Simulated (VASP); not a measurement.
A run of VASP 6.6.1 is set up as follows.

Contents of INCAR:

```
SYSTEM = InGa3P4
PREC     = Accurate       ! precision mode
ENCUT    = 520            ! plane-wave cutoff, eV
EDIFF    = 1E-6           ! SCF threshold, eV
ISMEAR   = 0              ! smearing method
SIGMA    = 0.1            ! smearing width, eV
LREAL    = .FALSE.        ! projectors in reciprocal space
LASPH    = .TRUE.         ! aspherical terms in the spheres
NELM     = 100            ! most SCF steps
ALGO     = Normal         ! electronic algorithm
ISIF     = 2              ! what is computed and relaxed
LWAVE    = .FALSE.        ! write WAVECAR
LCHARG   = .FALSE.        ! write CHGCAR
GGA      = PE             ! functional
NBANDS   = 46             ! bands
```

Contents of KPOINTS:

```
regular mesh
0
G
  4 4 2
  0 0 0
```

Contents of POSCAR:

```
InGa3P4
1.0
    3.8490441700      0.0000000000      0.0000000000
    0.0000000000      3.8490441700      0.0000000000
    0.0000000000      0.0000000000     10.8867409300
In Ga P
1 3 4
Direct
    0.5000000000      0.5000000000      0.5000000000
    0.0000000000      0.0000000000      0.7500000000
    0.0000000000      0.0000000000      0.2500000000
    0.5000000000      0.5000000000      0.0000000000
    0.0000000000      0.0000000000      0.5000000000
    0.5000000000      0.5000000000      0.2500000000
    0.0000000000      0.0000000000      0.0000000000
    0.5000000000      0.5000000000      0.7500000000
```

Potentials or basis: VASP PAW PBE potentials, release 64 (In_d, Ga_d, P).

Launch:

```console
$ cat potpaw_PBE.64/In_d/POTCAR potpaw_PBE.64/Ga_d/POTCAR potpaw_PBE.64/P/POTCAR > POTCAR
$ mpirun -np 1 vasp_std > vasp.out
```

**Question.** What does it give for the pressure?

**Answer.** -5.6 GPa.

**Question.** What does it give for the band gap on the k mesh?

**Answer.** Zero (bands 36 and 37 overlap by 2.44 eV).

**Question.** Estimate the largest force.

**Answer.** 0.310 eV/Å.

Forces on the atoms (eV/Å):
```
In   0.000  0.000  0.000
Ga   0.000  0.000  0.161
Ga   0.000  0.000 -0.161
Ga   0.000  0.000  0.000
P    0.000  0.000  0.000
P    0.000  0.000 -0.310
P    0.000  0.000  0.000
P    0.000  0.000  0.310
```

Caveat: the k points lie up to 0.41 Å⁻¹ apart, too coarse for converged energies and pressures of a metal; spin-orbit coupling is left out, which moves the levels of the heavy elements.

Time and hardware: a run of the PBE single point behind this (8 atoms in its input) took 94 s of wall time on one MPI rank of Intel Xeon 6975P-C (Granite Rapids). The host was shared with other jobs, which can slow a run.
